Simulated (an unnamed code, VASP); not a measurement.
## One calculation of F, two programs

```
F
1.0
     3.37226   -1.78879   -0.26010
     3.37226    1.78879   -0.26010
    -2.58039    0.00000    7.18213
F
4
Direct
  0.08485 0.08485 0.09400
  0.91515 0.91515 0.90600
  0.50157 0.50157 0.59372
  0.49843 0.49843 0.40628
```

Change from the starting cell: volume 21.062 Å^3 an atom, stretch along a over the lengths across it, relative to the relaxed cell 1.0835.

Alike in both runs: task single point; functional PBEsol; k mesh 4 × 4 × 2; occupations gaussian, width 0.05 eV; no spin polarisation.

```csv
,VASP,unnamed code
version,VASP 6.6.1,unnamed code
potentials or method,"VASP PAW PBE potentials, release 64 (F_h)","scalar-relativistic, plane waves, PAW"
plane-wave cutoff (eV),1350,520
valence electrons in the cell,28,28
```

|  | VASP | unnamed code | unnamed code less VASP |
| --- | --- | --- | --- |
| gap on the k mesh at the Fermi level (eV) | 2.92 | 2.92 | +0.003 |
| least direct gap on the mesh (eV) | 2.99 | 3.00 | +0.003 |
| pressure (GPa) | -1.9 | -1.5 | +0.38 |
| traceless stress, the component that is largest in VASP (GPa) | -2.05 | -2.16 | -0.112 |
| rms of the force components (eV/Å) | 0.434 | 0.446 | +0.0123 |

VASP's potentials were made for PBE, not for PBEsol. Atom by atom the forces differ by 0.012 eV/Å (rms over components). The functional is the same, so the differences come from potentials, cutoffs and numerics.

The k mesh is coarse, so the values compare programs but aren't converged.

Time and hardware:

- unnamed code: 1.2 s of wall time on 1 thread of an Intel Xeon at 2.8 GHz (Skylake/Cascade Lake), started by `dft run input.yaml --threads 1 --pin off --max-ram 2048MiB --backend cpu --events-out ev --progress --plain --runs-dir out`.

Each run was timed once on a host shared with other jobs, which can slow it. A time includes anything else that the run computed. The unnamed code was a development build. These times show the scale of the cost.
